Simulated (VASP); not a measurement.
Tb2N:

```
Tb N
1.0
    -1.81877    1.81877    4.43114
     1.81877   -1.81877    4.43114
     1.81877    1.81877   -4.43114
Tb N
2 1
Direct
  0.66463 0.66463 0.00000
  0.33537 0.33537 0.00000
  0.00000 0.00000 0.00000
```

The cell was generated, and may not be a known phase.

```yaml
Program: VASP 6.6.1
Task: relaxation of cell and atoms
Functional: PBE
Potentials_or_basis: VASP PAW PBE potentials, release 64 (Tb_3, N), 4f in core
Cutoff: 600 eV
k_mesh: 6 × 6 × 6
Occupations: gaussian, width 0.1 eV
Spin: no spin polarisation
```

At the start: pressure -2.9 GPa; volume 19.54 Å³/atom.

Q: How do energy, volume and symmetry change on relaxing?

A: Over 19 steps the energy falls by 894.1 meV/atom and the volume is 19.26 Å³/atom (-1.5 %); space group I4/mmm (No. 139, to 0.1 Å) before and after.

The path:
```tsv
step	energy change (eV)	largest force (eV/Å)	pressure (GPa)	volume (Å³)
1	0.0000	1.8878	-2.85	58.63
2	-0.3695	1.4737	-0.36	55.72
3	-0.3592	2.8774	14.35	49.98
4	-0.5509	0.6225	2.52	53.63
5	-0.5817	0.2222	5.73	52.25
6	-0.7261	0.4576	7.28	51.99
7	-1.0171	2.7395	13.15	51.04
8	-1.2308	2.4833	12.91	51.45
9	-1.8687	2.1166	11.43	52.51
10	-2.4015	2.3535	10.08	53.96
11	-2.3932	2.3653	10.16	54.04
12	-2.5436	1.6411	6.31	55.31
13	-2.6777	0.1572	-1.02	58.49
14	-2.6779	0.1974	-0.83	58.38
15	-2.6778	0.2322	-0.66	58.30
16	-2.6803	0.1704	-0.43	58.12
17	-2.6823	0.0487	0.02	57.76
18	-2.6823	0.0450	0.08	57.75
19	-2.6824	0.0306	-0.01	57.77
```

Final structure:
```
Tb N
1.0
    -1.56480    1.56480    5.89777
     1.56480   -1.56480    5.89777
     1.56480    1.56480   -5.89777
Tb N
2 1
Direct
  0.61933 0.61933 0.00000
  0.38067 0.38067 0.00000
  0.00000 0.00000 0.00000
```

Caveat: a cell axis changed by over 15 % at a fixed basis, so the end point is rough; the run has no spin polarisation.

The PBE cell relaxation behind this (3 atoms in its input) took 11 min on one MPI rank of Intel Xeon Platinum 8259CL (Skylake/Cascade Lake). Command: `mpirun -np 1 vasp_std > vasp.out`. The host was shared, so the time is rough.
